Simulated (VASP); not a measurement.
Set up this calculation in VASP 6.6.1, as the native input.

- Task: single point
- Functional: r2SCAN
- Dispersion: rVV10
- Potentials or basis: VASP PAW PBE potentials, release 64 (Cd, O)
- Cutoff: 660 eV
- k mesh: 12 × 12 × 6
- Occupations: fermi-dirac, width 0.03 eV
- Spin: no spin polarisation
- Dipole correction: no
- Further INCAR settings: ALGO = Normal; EDIFF = 1e-06; NBANDS = 19

CdO2:

```
Cd O
1.0
     2.89383    0.00000    0.00000
    -1.44692    2.50613    0.00000
     0.00000    0.00000    5.65317
Cd O
1 2
Direct
  0.00000 0.00000 0.00000
  0.33333 0.66667 0.38825
  0.33333 0.66667 0.61175
```

These files were run (other wordings do the same):

POSCAR

```
CdO2
1.0
    2.8938347224      0.0000000000      0.0000000000
   -1.4469173612      2.5061343839      0.0000000000
    0.0000000000      0.0000000000      5.6531664260
Cd O
1 2
Direct
    0.0000000000      0.0000000000      0.0000000000
    0.3333333333      0.6666666667      0.3882523237
    0.3333333333      0.6666666667      0.6117476763
```

INCAR.step1

```
SYSTEM = CdO2
PREC     = Accurate       ! precision mode
ENCUT    = 660            ! plane-wave cutoff, eV
ISMEAR   = -1             ! smearing method
SIGMA    = 0.03           ! smearing width, eV
LREAL    = .False.        ! projectors in reciprocal space
LASPH    = .True.         ! aspherical terms in the spheres
NELM     = 120            ! most SCF steps
NBANDS   = 19             ! bands
GGA      = PE             ! functional
ALGO     = Normal         ! electronic algorithm
EDIFF    = 1E-5           ! SCF threshold, eV
LWAVE    = .True.         ! write WAVECAR
LCHARG   = .False.        ! write CHGCAR
GGA_COMPAT= .False.
```

INCAR.step2

```
SYSTEM = CdO2
PREC     = Accurate       ! precision mode
ENCUT    = 660            ! plane-wave cutoff, eV
EDIFF    = 1E-6           ! SCF threshold, eV
ISMEAR   = -1             ! smearing method
SIGMA    = 0.03           ! smearing width, eV
LREAL    = .False.        ! projectors in reciprocal space
LASPH    = .True.         ! aspherical terms in the spheres
NELM     = 120            ! most SCF steps
ALGO     = Normal         ! electronic algorithm
ISIF     = 2              ! what is computed and relaxed
LWAVE    = .False.        ! write WAVECAR
LCHARG   = .False.        ! write CHGCAR
METAGGA  = R2SCAN         ! meta-GGA
LMIXTAU  = .True.       
LUSE_VDW = .True.       
IVDW_NL  = 2            
BPARAM   = 11.95        
CPARAM   = 0.0093       
NBANDS   = 19             ! bands
ISTART   = 1            
GGA_COMPAT= .False.
```

KPOINTS

```
regular mesh
0
Gamma
  12 12 6
  0 0 0
```

Potentials or basis: VASP PAW PBE potentials, release 64 (Cd, O).

Command:

```console
$ cat potpaw_PBE.64/Cd/POTCAR potpaw_PBE.64/O/POTCAR > POTCAR
$ cp INCAR.step1 INCAR
$ mpirun -np 1 vasp_std > vasp.out
$ cp INCAR.step2 INCAR
$ mpirun -np 1 vasp_std > vasp.out
```

It gave:

| Quantity | Value |
| --- | --- |
| Pressure | 1.4 GPa |
| Largest force | 0.867 eV/Å |
| Band gap on the k mesh | zero (bands 12 and 13 overlap by 0.60 eV) |

Caveat: semilocal functionals underestimate gaps, and a narrow one can read as zero; the PAW data sets were made with another functional, which shifts forces and pressure a little.

It took 6.1 min on 1 thread of Intel Xeon 8481C, on a shared host, peak memory 0.34 GiB.
